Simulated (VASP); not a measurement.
# Ti12Si in VASP: notebook, part 2 of 2

VASP 6.6.1.

**4. Single point, PBE**

File INCAR:

```
SYSTEM = Ti12Si
  ALGO = Normal
  DIPOL = 0.5 0.5 0.344
  EDIFF = 1E-6
  ENCUT = 520
  GGA = PE
  IDIPOL = 3
  ISIF = 2
  ISMEAR = 0
  LASPH = .TRUE.
  LCHARG = .FALSE.
  LDIPOL = .TRUE.
  LREAL = .FALSE.
  LWAVE = .FALSE.
  NBANDS = 86
  NELM = 60
  PREC = Accurate
  SIGMA = 0.1
```

File KPOINTS:

```
k-points
0
G
  5 6 1
  0 0 0
```

File POSCAR:

```
Ti12Si
1.0
    5.8763264169      0.0000000000      0.0000000000
    0.0000000000      4.6504654180      0.0000000000
    0.0000000000      0.0000000000     21.2842241681
Ti Si
12 1
Direct
    0.0000000000      0.7500000000      0.1879326194
    0.5000000000      0.7500000000      0.1879326194
    0.2500000000      0.2500000000      0.2277825408
    0.7500000000      0.2500000000      0.2277825408
    0.2500000000      0.7500000000      0.3074823836
    0.7500000000      0.7500000000      0.3074823836
    0.0000000000      0.2500000000      0.3461292001
    0.5000000000      0.2500000000      0.3461292001
    0.0000000000      0.7500000000      0.4220680055
    0.5000000000      0.7500000000      0.4220680055
    0.2500000000      0.2500000000      0.4596937192
    0.7500000000      0.2500000000      0.4596937192
    0.2500000000      0.4166666667      0.5641453948
```

Potentials or basis: VASP PAW PBE potentials, release 64 (Ti_sv, Si).

Started as:

```sh
> cat potpaw_PBE.64/Ti_sv/POTCAR potpaw_PBE.64/Si/POTCAR > POTCAR
> mpirun -np 1 vasp_std > vasp.out
```

OUTCAR:

```text
SYSTEM = Ti12Si
   EDIFF = 1E-6
   ENCUT = 520
   GGA = PE
   ISIF = 2
   ISMEAR = 0
   LASPH = .TRUE.
   LREAL = .FALSE.
   NELM = 60
   PREC = Accurate

 ion  position               nearest neighbor table
   1  0.000  0.750  0.188-   3 2.88   4 2.88   3 2.88   4 2.88
   2  0.500  0.750  0.188-   3 2.88   4 2.88   3 2.88   4 2.88
   3  0.250  0.250  0.228-   1 2.88   2 2.88   1 2.88   2 2.88   5 2.88   5 2.88   8 2.92   7 2.92

   4  0.750  0.250  0.228-   1 2.88   2 2.88   1 2.88   2 2.88   6 2.88   6 2.88   8 2.92   7 2.92

   5  0.250  0.750  0.307-   9 2.85  10 2.85   7 2.87   8 2.87   7 2.87   8 2.87   3 2.88   3 2.88

   6  0.750  0.750  0.307-   9 2.85  10 2.85   7 2.87   8 2.87   7 2.87   8 2.87   4 2.88   4 2.88

   7  0.000  0.250  0.346-  11 2.83  12 2.83   9 2.83   9 2.83   5 2.87   5 2.87   6 2.87   6 2.87
                             3 2.92   4 2.92
   8  0.500  0.250  0.346-  11 2.83  12 2.83  10 2.83  10 2.83   5 2.87   5 2.87   6 2.87   6 2.87
                             3 2.92   4 2.92
   9  0.000  0.750  0.422-   7 2.83   7 2.83   5 2.85   6 2.85  12 2.86  11 2.86  11 2.86  12 2.86

  10  0.500  0.750  0.422-   8 2.83   8 2.83   5 2.85   6 2.85  12 2.86  11 2.86  11 2.86  12 2.86

  11  0.250  0.250  0.460-  13 2.35   8 2.83   7 2.83  10 2.86   9 2.86   9 2.86  10 2.86
  12  0.750  0.250  0.460-   7 2.83   8 2.83   9 2.86  10 2.86   9 2.86  10 2.86
  13  0.250  0.417  0.564-  11 2.35

  LATTYP: Found a simple orthorhombic cell.
 ALAT       =     4.6504654180
 B/A-ratio  =     1.2635996376
 C/A-ratio  =     4.5767944184

  Lattice vectors:

 A1 = (   0.0000000000,  -4.6504654180,   0.0000000000)
 A2 = (   5.8763264169,   0.0000000000,   0.0000000000)
 A3 = (   0.0000000000,   0.0000000000,  21.2842241681)

Analysis of symmetry for initial positions (statically):
=====================================================================
 Subroutine PRICEL returns:
 Original cell was already a primitive cell.

 Routine SETGRP: Setting up the symmetry group for a
 simple orthorhombic supercell.

 Subroutine GETGRP returns: Found  2 space group operations
 (whereof  1 operations were pure point group operations)
 out of a pool of  8 trial point group operations.

The static configuration has the point symmetry C_1 .
 The point group associated with its full space group is C_1h.

Analysis of symmetry for dynamics (positions and initial velocities):
=====================================================================
 Subroutine PRICEL returns:
 Original cell was already a primitive cell.

 Routine SETGRP: Setting up the symmetry group for a
 simple orthorhombic supercell.

 Subroutine GETGRP returns: Found  2 space group operations
 (whereof  1 operations were pure point group operations)
 out of a pool of  8 trial point group operations.

The dynamic configuration has the point symmetry C_1 .
 The point group associated with its full space group is C_1h.

 Subroutine INISYM returns: Found  2 space group operations
 (whereof  1 operations are pure point group operations),
 and found     1 'primitive' translations

----------------------------------------------------------------------------------------

                                     Primitive cell

  volume of cell :     581.6479

  direct lattice vectors                    reciprocal lattice vectors
[... 91 lines left out ...]
   LNONCOLLINEAR =      F non collinear calculations
   LSORBIT =      F    spin-orbit coupling
   LASPH  =      T    aspherical Exc in radial PAW
   ENCUT  =  520.0 eV  38.22 Ry    6.18 a.u.  10.93  8.65 39.57*2*pi/ulx,y,z
   NELM   =     60;   NELMIN=  2; NELMDL= -5     # of ELM steps
   EDIFF  = 0.1E-05   stopping-criterion for ELM
   LREAL  =      F    real-space projection
   EDIFFG = 0.1E-04   stopping-criterion for IOM
   NSW    =      0    number of steps for IOM
   IBRION =     -1    ionic relax: 0-MD 1-quasi-New 2-CG
   NFREE  =      0    steps in history (QN), initial steepest desc. (CG)
   ISIF   =      2    stress and relaxation
   ISYM   =      2    0-nonsym 1-usesym 2-fastsym
   POTIM  = 0.5000    time-step for ionic-motion
   TEBEG  =    0.0;   TEEND  =   0.0 temperature during run
   PSTRESS=    0.0 pullay stress
   NELECT =     148.0000    total number of electrons
   NUPDOWN=      -1.0000    fix difference up-down
   EMIN   =  10.00;   EMAX   =-10.00  energy-range for DOS
   EFERMI =   0.00;   METHOD = LEGACY
   ISMEAR =     0;   SIGMA  =   0.10  broadening in eV -4-tet -1-fermi 0-gaus
   EFERMI_NEDOS =   21; number of points for ismear=-14 and -15
   IALGO  =     38    algorithm
   IMIX   =      4    mixing-type and parameters
     AMIX     =   0.40;   BMIX     =  1.00
     AMIX_MAG =   1.60;   BMIX_MAG =  1.00
  volume/ion in A,a.u.               =      44.74       301.93
  Fermi-wavevector in a.u.,A,eV,Ry     =   1.037390  1.960383 14.642288  1.076178
  Thomas-Fermi vector in A             =   2.171825
   LORBIT       =      0    0 simple, 1 ext, 2 COOP (PROOUT), +10 PAW based schemes
   GGA     = PE    functional components
   LHFCALC =     F    Hartree Fock is set to
   AEXX    =    0.0000 exact exchange contribution
   IVDW    =     0    specifies the selected vdW correction
   LEPSILON=     F    determine dielectric tensor
   LRPA    =     F    only Hartree local field effects (RPA)
 non-spin polarized calculation
 Gauss-broadening in eV      SIGMA  =   0.10
  energy-cutoff  :      520.00
  volume of cell :      581.65
 maximum number of plane-waves:     15708
 NGX is ok and might be reduce to    48

 dipolmoment           0.000000      0.000000     -0.033382 electrons x Angstroem

 number of electron     148.0000020 magnetization

 dipolmoment           0.000000      0.000000      0.186971 electrons x Angstroem

 Free energy of the ion-electron system (eV)
  ---------------------------------------------------
  ext. energy  EPLUGINS =         0.00000000
  ---------------------------------------------------
  free energy    TOTEN  =       -91.36016538 eV

  energy without entropy =      -91.25208117  energy(sigma->0) =      -91.30612327

 E-fermi :   0.6639     XC(G=0):  -5.5083

 val. band max:        0.6499490146   @ k =   0.4000   0.1667   0.0000
 cond. band min:       0.6714399654   @ k =   0.2000   0.3333   0.0000
 fundamental gap:      0.0214909508
 Fermi energy:         0.6639105132

 k-point     1 :       0.0000    0.0000    0.0000
  band No.  band energies     occupation
      1     -56.3865      2.00000
      2     -56.3418      2.00000
      3     -56.2819      2.00000
      4     -56.1693      2.00000
      5     -56.1116      2.00000
      6     -56.1097      2.00000
[... 1057 lines left out ...]
     85       1.1192      0.00000
     86       1.3101      0.00000

------------------------ aborting loop because EDIFF is reached ----------------------------------------

 vacuum level on the upper side and lower side of the slab       (xc-potential included)         0.426        -0.742

  FORCE on cell =-STRESS in cart. coord.  units (eV):
  Direction    XX          YY          ZZ          XY          YZ          ZX
  --------------------------------------------------------------------------------------
  -------------------------------------------------------------------------------------
  Total       -6.0111068     -4.3770594     -2.5227381      0.0000000      2.1621880      0.0000000
  in kB      -16.5578855    -12.0568224     -6.9490045      0.0000000      5.9558517      0.0000000
  external PRESSURE =     -11.8545708 kB  Pullay stress =       0.0000000 kB

 VOLUME and BASIS-vectors are now :
 -----------------------------------------------------------------------------
  energy-cutoff  :      520.00
  volume of cell :      581.65
      direct lattice vectors                 reciprocal lattice vectors
     5.876326417  0.000000000  0.000000000     0.170174345  0.000000000  0.000000000
     0.000000000  4.650465418  0.000000000     0.000000000  0.215032241  0.000000000
     0.000000000  0.000000000 21.284224168     0.000000000  0.000000000  0.046983155

 POSITION                                       TOTAL-FORCE (eV/Angst)
 -----------------------------------------------------------------------------------
      0.00000      3.48785      4.00000        -0.014163      0.008866      0.288319
      2.93816      3.48785      4.00000         0.014163      0.008866      0.288319
      1.46908      1.16262      4.84817         0.000000     -0.002415      0.122998
      4.40724      1.16262      4.84817         0.000000     -0.014545      0.104871
      1.46908      3.48785      6.54452         0.000000     -0.006655     -0.313752
      4.40724      3.48785      6.54452         0.000000     -0.023576     -0.490259
      0.00000      1.16262      7.36709         0.017754     -0.008141      0.029731
      2.93816      1.16262      7.36709        -0.017754     -0.008141      0.029731
      0.00000      3.48785      8.98339        -0.202193     -0.212048      0.275853
      2.93816      3.48785      8.98339         0.202193     -0.212048      0.275853
      1.46908      1.16262      9.78422         0.000000     -0.595120     -1.497659
      4.40724      1.16262      9.78422         0.000000      0.298368      0.890674
      1.46908      1.93769     12.00740         0.000000      0.766588     -0.004679
 -----------------------------------------------------------------------------------
    total drift:                                0.000000      0.000001      0.000261

  FREE ENERGIE OF THE ION-ELECTRON SYSTEM (eV)
  ---------------------------------------------------
  free  energy   TOTEN  =       -91.3601653782 eV

  energy  without entropy=      -91.2520811696  energy(sigma->0) =      -91.30612327

 vacuum level on the upper side and lower side of the slab         5.472         4.266
```

Wall time 21 min (1 thread of Intel Xeon 6975P-C (Granite Rapids), shared host); peak memory 0.8 GiB.

Results:

| Property | Result |
| --- | --- |
| Free energy | -91.3602 eV |
| Largest force | 1.612 eV/Å |
| Band gap on the k mesh | zero (bands 74 and 75 overlap by 0.20 eV) |

Forces in eV/Å, atoms in the order of the input:
```
Ti  -0.014  0.009  0.288
Ti   0.014  0.009  0.288
Ti   0.000 -0.002  0.123
Ti   0.000 -0.015  0.105
Ti   0.000 -0.007 -0.314
Ti   0.000 -0.024 -0.490
Ti   0.018 -0.008  0.030
Ti  -0.018 -0.008  0.030
Ti  -0.202 -0.212  0.276
Ti   0.202 -0.212  0.276
Ti   0.000 -0.595 -1.498
Ti   0.000  0.298  0.891
Si   0.000  0.767 -0.005
```

**5. Summary**

```tsv
cell	gap on the mesh (eV)	largest force (eV/Å)
as given, atomic positions A	none	2.51
as given, atomic positions B	none	1.44
as given, atomic positions C	none	1.61
```

Alike in all rows: task single point; level PBE; potentials or basis VASP PAW PBE potentials, release 64 (Ti_sv, Si); no spin polarisation; k mesh 5 × 6 × 1; cutoff (eV) 520; smearing gaussian 0.1 eV.

Total energies depend on the potentials used, so only differences within one code and one set of settings carry meaning.

The gap in the log of VASP goes by the Fermi energy; the results here count the filled bands.